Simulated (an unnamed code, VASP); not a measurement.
# One calculation of Rb2Na, two programs

```xyz
6
Lattice="0.0000 4.6980 4.6980 4.6980 0.0000 4.6980 4.6980 4.6980 0.0000" Properties=species:S:1:pos:R:3 pbc="T T T"
Rb    5.8725    5.8725    5.8725
Rb    5.8725    3.5235    3.5235
Rb    3.5235    3.5235    5.8725
Rb    3.5235    5.8725    3.5235
Na    0.0000    0.0000    0.0000
Na    2.3490    2.3490    2.3490
```

Alike in both runs: task relaxation of cell and atoms; functional PBE; k mesh 4 × 4 × 4; occupations gaussian, width 0.1 eV; no spin polarisation.

```csv
,VASP,unnamed code
version,VASP 6.6.1,unnamed code
potentials or method,"VASP PAW PBE potentials, release 64 (Rb_sv, Na_pv), cutoff 600 eV","scalar-relativistic, plane waves, PAW"
valence electrons in the cell,50,54
```

The unnamed code gave:

| Item | Value |
| --- | --- |
| gap on the k mesh at the Fermi level, each at its own relaxed structure (eV) | none |
| relaxed volume (Å³/atom) | 76.13 |
| relaxed cell length with the largest relative difference (Å) | 8.645 |

Task: Which values does VASP return?

Result: gap on the k mesh at the Fermi level, each at its own relaxed structure (eV): none; relaxed volume (Å³/atom): 77.50; relaxed cell length with the largest relative difference (Å): 8.696.

A gap of «none» marks a metal or a gap that the smearing closes. VASP's potentials hold 50 valence electrons a cell and the unnamed code's 54, so a difference there can come from the potentials and not from the codes.

Noted on VASP's run: the volume moved by over 15 %.

Time and hardware:

- unnamed code: 47 s of wall time on 1 thread of an Arm Neoverse V2, started by `dft run input.yaml --threads 1 --pin off --max-ram 2560MiB --backend cpu --events-out ev --progress --plain --runs-dir out`.

Each time is that of a single run on a host shared with other jobs, which can slow it. The unnamed code's time covers its whole relaxation, of 10 steps. The unnamed code was a development build. These times show the scale of the cost.
